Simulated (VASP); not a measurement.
# Ga2O3 (R-3c) in VASP: relaxation of cell and atoms with r2SCAN

Aim: the relaxation of cell and atoms of Ga2O3 with r2SCAN.

All numbers are computed with VASP 6.6.1; they aren't measurements. Logs are shortened: lines on timing, memory, paths and dates and some standing lists are left out, and cuts for length are marked.

**1. The cell of the first run**

Symmetry: R-3c, No. 167, trigonal system. The conventional cell has a = 5.058 Å, b = 5.058 Å, c = 13.623 Å, α = 90.00°, β = 90.00°, γ = 120.00°. Within 2.6 Å of Ga (site symmetry 3) lie 6 O at 1.95 to 2.10 Å. Within 2.9 Å of O (site symmetry 2) lie 4 Ga at 1.95 to 2.10 Å and 8 O at 2.66 to 2.88 Å.

**2. Relaxation of cell and atoms, r2SCAN**

File POSCAR:

```
Ga2O3
1.0
    2.5287808758      1.4599923194      4.5409449893
   -2.5287808758      1.4599923194      4.5409449893
    0.0000000000     -2.9199846388      4.5409449893
Ga O
4 6
Direct
    0.3558404619      0.3558404619      0.3558404619
    0.1441595381      0.1441595381      0.1441595381
    0.6441595381      0.6441595381      0.6441595381
    0.8558404619      0.8558404619      0.8558404619
    0.5531316629      0.9468683371      0.2500000000
    0.2500000000      0.5531316629      0.9468683371
    0.9468683371      0.2500000000      0.5531316629
    0.4468683371      0.0531316629      0.7500000000
    0.7500000000      0.4468683371      0.0531316629
    0.0531316629      0.7500000000      0.4468683371
```

File INCAR.step1:

```
SYSTEM = Ga2O3
PREC = Accurate
ENCUT = 660
ISMEAR = -1
SIGMA = 0.02
LREAL = .FALSE.
LASPH = .TRUE.
NELM = 120
GGA = PE
ALGO = Normal
EDIFF = 1E-5
LWAVE = .TRUE.
LCHARG = .FALSE.
GGA_COMPAT = .FALSE.
IBRION = 2
ISIF = 3
EDIFFG = -0.005
NELMIN = 4
NSW = 100
KPAR = 4
```

File INCAR.step2:

```
SYSTEM = Ga2O3
PREC = Accurate
ENCUT = 660
EDIFF = 1E-7
ISMEAR = -1
SIGMA = 0.02
LREAL = .FALSE.
LASPH = .TRUE.
NELM = 120
ALGO = Normal
ISIF = 3
LWAVE = .FALSE.
LCHARG = .FALSE.
METAGGA = R2SCAN
LMIXTAU = .TRUE.
IBRION = 2
NSW = 80
EDIFFG = -0.005
ISTART = 1
GGA_COMPAT = .FALSE.
NELMIN = 4
KPAR = 4
```

File KPOINTS:

```
Automatic mesh
0
G
  6 6 6
  0 0 0
```

Potentials or basis: VASP PAW PBE potentials, release 64 (Ga_d, O).

Command:

```console
$ cat potpaw_PBE.64/Ga_d/POTCAR potpaw_PBE.64/O/POTCAR > POTCAR
$ cp INCAR.step1 INCAR
$ mpirun -np 4 vasp_std > vasp.out
$ cp INCAR.step2 INCAR
$ mpirun -np 4 vasp_std > vasp.out
```

OUTCAR:

```text
SYSTEM = Ga2O3
   PREC = Accurate
   ENCUT = 660
   EDIFF = 1E-7
   ISMEAR = -1
   LREAL = .FALSE.
   LASPH = .TRUE.
   NELM = 120
   ISIF = 3
   METAGGA = R2SCAN
   IBRION = 2
   NSW = 80
   EDIFFG = -0.005
   ISTART = 1
   NELMIN = 4

 ion  position               nearest neighbor table
   1  0.356  0.356  0.356-  10 1.95   8 1.95   9 1.95   5 2.10   7 2.10   6 2.10   2 2.88
   2  0.144  0.144  0.144-   9 1.95   8 1.95  10 1.95   5 2.10   7 2.10   6 2.10   1 2.88
   3  0.644  0.644  0.644-   7 1.95   5 1.95   6 1.95   8 2.10   9 2.10  10 2.10   4 2.88
   4  0.856  0.856  0.856-   6 1.95   5 1.95   7 1.95   8 2.10   9 2.10  10 2.10   3 2.88
   5  0.553  0.947  0.250-   3 1.95   4 1.95   1 2.10   2 2.10
   6  0.250  0.553  0.947-   4 1.95   3 1.95   1 2.10   2 2.10
   7  0.947  0.250  0.553-   3 1.95   4 1.95   1 2.10   2 2.10
   8  0.447  0.053  0.750-   1 1.95   2 1.95   3 2.10   4 2.10
   9  0.750  0.447  0.053-   2 1.95   1 1.95   3 2.10   4 2.10
  10  0.053  0.750  0.447-   1 1.95   2 1.95   3 2.10   4 2.10

  LATTYP: Found a trigonal (rhomboedric) cell.
 ALAT       =     5.3987490853
 COS(alpha) =     0.5612005186

  Lattice vectors:

 A1 = (   2.5287808758,   1.4599923194,   4.5409449893)
 A2 = (  -2.5287808758,   1.4599923194,   4.5409449893)
 A3 = (   0.0000000000,  -2.9199846388,   4.5409449893)

Analysis of symmetry for initial positions (statically):
=====================================================================
 Subroutine PRICEL returns:
 Original cell was already a primitive cell.

 Routine SETGRP: Setting up the symmetry group for a
 trigonal (rhombohedral) supercell.

 Subroutine GETGRP returns: Found 12 space group operations
 (whereof  6 operations were pure point group operations)
 out of a pool of 12 trial point group operations.

The static configuration has the point symmetry S_6 .
 The point group associated with its full space group is D_3d.

Analysis of symmetry for dynamics (positions and initial velocities):
=====================================================================
 Subroutine PRICEL returns:
 Original cell was already a primitive cell.

 Routine SETGRP: Setting up the symmetry group for a
 trigonal (rhombohedral) supercell.

 Subroutine GETGRP returns: Found 12 space group operations
 (whereof  6 operations were pure point group operations)
 out of a pool of 12 trial point group operations.

The dynamic configuration has the point symmetry S_6 .
 The point group associated with its full space group is D_3d.

 Subroutine INISYM returns: Found 12 space group operations
 (whereof  6 operations are pure point group operations),
 and found     1 'primitive' translations

----------------------------------------------------------------------------------------

                                     Primitive cell

  volume of cell :     100.5910

  direct lattice vectors                    reciprocal lattice vectors
     2.528780876  1.459992319  4.540944989     0.197723735  0.114155852  0.073406160
    -2.528780876  1.459992319  4.540944989    -0.197723735  0.114155852  0.073406160
     0.000000000 -2.919984639  4.540944989     0.000000000 -0.228311703  0.073406160

  length of vectors
     5.398749085  5.398749085  5.398749085     0.239822222  0.239822222  0.239822222

  position of ions in fractional coordinates (direct lattice)
     0.355840462  0.355840462  0.355840462
     0.144159538  0.144159538  0.144159538
     0.644159538  0.644159538  0.644159538
     0.855840462  0.855840462  0.855840462
     0.553131663  0.946868337  0.250000000
     0.250000000  0.553131663  0.946868337
     0.946868337  0.250000000  0.553131663
     0.446868337  0.053131663  0.750000000
     0.750000000  0.446868337  0.053131663
     0.053131663  0.750000000  0.446868337

  ion indices of the primitive-cell ions
   primitive index   ion index
                 1           1
                 2           2
                 3           3
                 4           4
                 5           5
                 6           6
                 7           7
                 8           8
                 9           9
                10          10

----------------------------------------------------------------------------------------

 KPOINTS: Automatic mesh

Automatic generation of k-mesh.
 Grid dimensions read from file:
 generate k-points for:    6    6    6

 Generating k-lattice:

  Cartesian coordinates                     Fractional coordinates (reciprocal lattice)
     0.032953956  0.019025975  0.012234360     0.166666667  0.000000000 -0.000000000
    -0.032953956  0.019025975  0.012234360     0.000000000  0.166666667 -0.000000000
     0.000000000 -0.038051951  0.012234360    -0.000000000 -0.000000000  0.166666667

  Length of vectors
     0.039970370  0.039970370  0.039970370

  Shift w.r.t. Gamma in fractional coordinates (k-lattice)
     0.000000000  0.000000000  0.000000000

 Subroutine IBZKPT returns following result:
 ===========================================

 Found     32 irreducible k-points:

 Following reciprocal coordinates:
            Coordinates               Weight
  0.000000  0.000000  0.000000      1.000000
  0.166667 -0.000000  0.000000      6.000000
  0.333333 -0.000000  0.000000      6.000000
  0.500000 -0.000000  0.000000      3.000000
  0.166667  0.166667  0.000000      6.000000
  0.333333  0.166667  0.000000     12.000000
[... 16 lines left out ...]
  0.500000  0.500000  0.166667      6.000000
 -0.333333  0.500000  0.166667     12.000000
 [... further k-points ...]
   k-points           NKPTS =     32   k-points in BZ     NKDIM =     32   number of bands    NBANDS=     52
   number of dos      NEDOS =    301   number of ions     NIONS =     10
   total plane-waves  NPLWV = 110592
   dimension x,y,z NGX =    48 NGY =   48 NGZ =   48
   dimension x,y,z NGXF=    96 NGYF=   96 NGZF=   96
   ions per type =               4   6
   NGX,Y,Z   is equivalent  to a cutoff of  14.78, 14.78, 14.78 a.u.
   NGXF,Y,Z  is equivalent  to a cutoff of  29.56, 29.56, 29.56 a.u.
 SYSTEM =  Ga2O3
   PREC   = accura    normal or accurate (medium, high low for compatibility)
   ISTART =      1    job   : 0-new  1-cont  2-samecut
   ICHARG =      0    charge: 1-file 2-atom 10-const
   ISPIN  =      1    spin polarized calculation?
   LNONCOLLINEAR =      F non collinear calculations
   LSORBIT =      F    spin-orbit coupling
   LASPH  =      T    aspherical Exc in radial PAW
   ENCUT  =  660.0 eV  48.51 Ry    6.96 a.u.  11.31 11.31 11.31*2*pi/ulx,y,z
   NELM   =    120;   NELMIN=  4; NELMDL=  0     # of ELM steps
   EDIFF  = 0.1E-06   stopping-criterion for ELM
   LREAL  =      F    real-space projection
   EDIFFG = -.5E-02   stopping-criterion for IOM
   NSW    =     80    number of steps for IOM
   IBRION =      2    ionic relax: 0-MD 1-quasi-New 2-CG
   NFREE  =      1    steps in history (QN), initial steepest desc. (CG)
   ISIF   =      3    stress and relaxation
   ISYM   =      2    0-nonsym 1-usesym 2-fastsym
   POTIM  = 0.5000    time-step for ionic-motion
   TEBEG  =    0.0;   TEEND  =   0.0 temperature during run
   PSTRESS=    0.0 pullay stress
   NELECT =      88.0000    total number of electrons
   NUPDOWN=      -1.0000    fix difference up-down
   EMIN   =  10.00;   EMAX   =-10.00  energy-range for DOS
   EFERMI =   0.00;   METHOD = LEGACY
   ISMEAR =    -1;   SIGMA  =   0.02  broadening in eV -4-tet -1-fermi 0-gaus
   EFERMI_NEDOS =   21; number of points for ismear=-14 and -15
   IALGO  =     38    algorithm
   IMIX   =      4    mixing-type and parameters
     AMIX     =   0.40;   BMIX     =  1.00
     AMIX_MAG =   1.60;   BMIX_MAG =  1.00
  volume/ion in A,a.u.               =      10.06        67.88
  Fermi-wavevector in a.u.,A,eV,Ry     =   1.565727  2.958795 33.354685  2.451500
  Thomas-Fermi vector in A             =   2.668160
   LORBIT       =      0    0 simple, 1 ext, 2 COOP (PROOUT), +10 PAW based schemes
   METAGGA = R2SCAN    functional components
   LHFCALC =     F    Hartree Fock is set to
   AEXX    =    0.0000 exact exchange contribution
   IVDW    =     0    specifies the selected vdW correction
   LEPSILON=     F    determine dielectric tensor
   LRPA    =     F    only Hartree local field effects (RPA)
 conjugate gradient relaxation of ions
 non-spin polarized calculation
  energy-cutoff  :      660.00
  volume of cell :      100.59
 maximum number of plane-waves:      3899
 NGX is ok and might be reduce to    48

--------------------------------------- Ionic step        1  -------------------------------------------

 number of electron      88.0000001 magnetization

 Free energy of the ion-electron system (eV)
  ---------------------------------------------------
  ext. energy  EPLUGINS =         0.00000000
  ---------------------------------------------------
  free energy    TOTEN  =      -102.29004385 eV

  energy without entropy =     -102.29004385  energy(sigma->0) =     -102.29004385

------------------------ aborting loop because EDIFF is reached ----------------------------------------

  FORCE on cell =-STRESS in cart. coord.  units (eV):
  Direction    XX          YY          ZZ          XY          YZ          ZX
  --------------------------------------------------------------------------------------
  -------------------------------------------------------------------------------------
  Total       -5.1261066     -5.1261066     -4.6931657      0.0000000     -0.0000000     -0.0000000
  in kB      -81.6467604    -81.6467604    -74.7510350      0.0000000     -0.0000000     -0.0000000
  external PRESSURE =     -79.3481853 kB  Pullay stress =       0.0000000 kB
[... 113 lines left out ...]
  FREE ENERGIE OF THE ION-ELECTRON SYSTEM (eV)
  ---------------------------------------------------
  free  energy   TOTEN  =      -102.3840011886 eV

  energy  without entropy=     -102.3840011886  energy(sigma->0) =     -102.38400119

[... ionic steps 4 to 8 ...]

--------------------------------------- Ionic step        9  -------------------------------------------

 number of electron      87.9999997 magnetization

------------------------ aborting loop because EDIFF is reached ----------------------------------------
[... 83 lines left out ...]
--------------------------------------- Ionic step       11  -------------------------------------------

 number of electron      87.9999998 magnetization

 Free energy of the ion-electron system (eV)
  ---------------------------------------------------
  ext. energy  EPLUGINS =         0.00000000
  ---------------------------------------------------
  free energy    TOTEN  =      -102.38492954 eV

  energy without entropy =     -102.38492954  energy(sigma->0) =     -102.38492954

 E-fermi :   4.5485     XC(G=0): -13.1190

 val. band max:        4.0561954774   @ k =  -0.1667   0.1667   0.0000
 cond. band min:       7.5329410054   @ k =   0.0000   0.0000   0.0000
 fundamental gap:      3.4767455281
 Fermi energy:         4.5485351535

 k-point     1 :       0.0000    0.0000    0.0000
  band No.  band energies     occupation
      1     -15.8175      2.00000
      2     -13.8563      2.00000
      3     -13.8480      2.00000
      4     -13.8480      2.00000
      5     -13.8233      2.00000
      6     -13.8233      2.00000
[... 1309 lines left out ...]
     51      14.8798      0.00000
     52      15.7715      0.00000

 [... further k-points ...]

------------------------ aborting loop because EDIFF is reached ----------------------------------------

  FORCE on cell =-STRESS in cart. coord.  units (eV):
  Direction    XX          YY          ZZ          XY          YZ          ZX
  --------------------------------------------------------------------------------------
  -------------------------------------------------------------------------------------
  Total        0.0085455      0.0085455      0.0147263     -0.0000000      0.0000000     -0.0000000
  in kB        0.1411283      0.1411283      0.2432033     -0.0000000      0.0000000     -0.0000000
  external PRESSURE =       0.1751533 kB  Pullay stress =       0.0000000 kB
[... 25 lines left out ...]
  FREE ENERGIE OF THE ION-ELECTRON SYSTEM (eV)
  ---------------------------------------------------
  free  energy   TOTEN  =      -102.3849295399 eV

  energy  without entropy=     -102.3849295399  energy(sigma->0) =     -102.38492954

 reached required accuracy - stopping structural energy minimisation
```

Wall time 50 min (4 MPI ranks of Intel Xeon Platinum 8259CL at 2.50GHz (Skylake/Cascade Lake), shared host); peak memory 0.48 GiB.

What came out:

```yaml
Free_energy: -102.3849 eV
Relaxed_volume: 9.70 Å³/atom
Relaxed_cell: a = 5.334 Å, b = 5.334 Å, c = 5.334 Å, α = 55.85°, β = 55.85°, γ = 55.85°
Space_group_after_relaxing_to_0.1_Å: R-3c (No. 167)
Energy_gained_by_relaxing: 9.5 meV/atom
Ionic_steps: 11
Pressure_after_relaxing: 0.0 GPa
Largest_force_after_relaxing: 0.003 eV/Å
Band_gap_on_the_k_mesh: 3.48 eV (least direct gap 3.73 eV)
```

Forces in eV/Å, atoms in the order of the input:
```
Ga   0.000  0.000 -0.003
Ga   0.000  0.000  0.003
Ga   0.000  0.000  0.003
Ga   0.000  0.000 -0.003
O   -0.002  0.000  0.000
O    0.001 -0.002  0.000
O    0.001  0.002  0.000
O    0.002  0.000  0.000
O   -0.001  0.002  0.000
O   -0.001 -0.002  0.000
```

Step by step:
```
step  energy change (eV)  largest force (eV/Å)  pressure (GPa)  volume (Å³)
   1              0.0000                0.0842           -7.93       100.59
   2              0.0057                0.0539            9.53        93.51
   3             -0.0940                0.0673            0.08        96.99
   4             -0.0939                0.0677           -0.09        97.07
   5             -0.0947                0.0218           -0.10        97.05
   6             -0.0947                0.0155           -0.10        97.05
   7             -0.0947                0.0130           -0.10        97.05
   8             -0.0947                0.0113           -0.10        97.05
   9             -0.0949                0.0063            0.11        96.97
  10             -0.0949                0.0067            0.11        96.97
  11             -0.0949                0.0034            0.02        97.01
```

Final structure:
```
CELL_PARAMETERS angstrom
2.49825 1.44237 4.48716
-2.49825 1.44237 4.48716
0.00000 -2.88473 4.48716
ATOMIC_POSITIONS crystal
Ga 0.35532 0.35532 0.35532
Ga 0.14468 0.14468 0.14468
Ga 0.64468 0.64468 0.64468
Ga 0.85532 0.85532 0.85532
O 0.55332 0.94668 0.25000
O 0.25000 0.55332 0.94668
O 0.94668 0.25000 0.55332
O 0.44668 0.05332 0.75000
O 0.75000 0.44668 0.05332
O 0.05332 0.75000 0.44668
```

Caveat: the PAW data sets were made with another functional, which shifts forces and pressure a little. r2SCAN opens gaps a little over a GGA but as a rule still falls short of measured ones.
